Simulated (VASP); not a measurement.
**Al3Ga5As8 (an interface model): single point with PBEsol**

The system is Al3Ga5As8 (an interface model).

```xyz
16
Lattice="3.9889 0.0000 0.0000 -1.9945 3.4545 0.0000 0.0000 0.0000 26.3057" Properties=species:S:1:pos:R:3 pbc="T T T"
Ga    0.0000    2.3030   26.2997
Ga    0.0000    2.3030    6.5606
Ga    0.0000    2.3030   13.1314
Ga    1.9945    1.1515    3.2761
Ga    1.9945    1.1515    9.8451
Al    0.0000    2.3030   19.7096
Al    1.9945    1.1515   16.4140
Al    1.9945    1.1515   23.0012
As    0.0000    2.3030    2.4505
As    0.0000    2.3030    9.0188
As    0.0000    2.3030   15.5886
As    0.0000    2.3030   22.1715
As    1.9945    1.1515    5.7341
As    1.9945    1.1515   12.3032
As    1.9945    1.1515   18.8770
As    1.9945    1.1515   25.4658
```

```
Program             : VASP 6.6.1
Task                : single point
Functional          : PBEsol
Potentials or basis : VASP PAW PBE potentials, release 64 (Ga_d, Al, As)
Cutoff              : 400 eV
k mesh              : 6 × 6 × 1
Occupations         : fermi-dirac, width 0.05 eV
Spin                : no spin polarisation
```

```json
{
 "Pressure": "0.3 GPa",
 "Largest force": "0.012 eV/Å",
 "Band gap on the k mesh": "0.73 eV"
}
```

Forces on the atoms (eV/Å):
```
Ga   0.000  0.000  0.004
Ga   0.000  0.000  0.003
Ga   0.000  0.000  0.001
Ga   0.000  0.000  0.003
Ga   0.000  0.000  0.002
Al   0.000  0.000  0.003
Al   0.000  0.000  0.003
Al   0.000  0.000  0.004
As   0.000  0.000 -0.003
As   0.000  0.000 -0.002
As   0.000  0.000 -0.012
As   0.000  0.000 -0.004
As   0.000  0.000 -0.002
As   0.000  0.000 -0.002
As   0.000  0.000 -0.004
As   0.000  0.000  0.006
```

Stress tensor (GPa, compression positive):
```
0.38 0.00 0.00
0.00 0.38 0.00
0.00 0.00 0.08
```

Levels at points of the mesh, in eV from the valence-band top:
```
           k point  band 54  band 55  band 56  band 57  band 58  band 59  band 60  band 61
(0.00, 0.00, 0.00)    -0.23    -0.23     0.00     0.00     0.73     0.84     0.99     1.32
(0.50, 0.00, 0.00)    -1.93    -1.52    -1.48    -1.20     1.21     1.26     1.32     1.35
```

Wall time 5.7 min on 1 thread of Intel Xeon 8481C (shared host), peak memory 0.42 GiB.

Caveat: semilocal functionals underestimate gaps, and a narrow one can read as zero; the PAW data sets were made with another functional, which shifts forces and pressure a little.
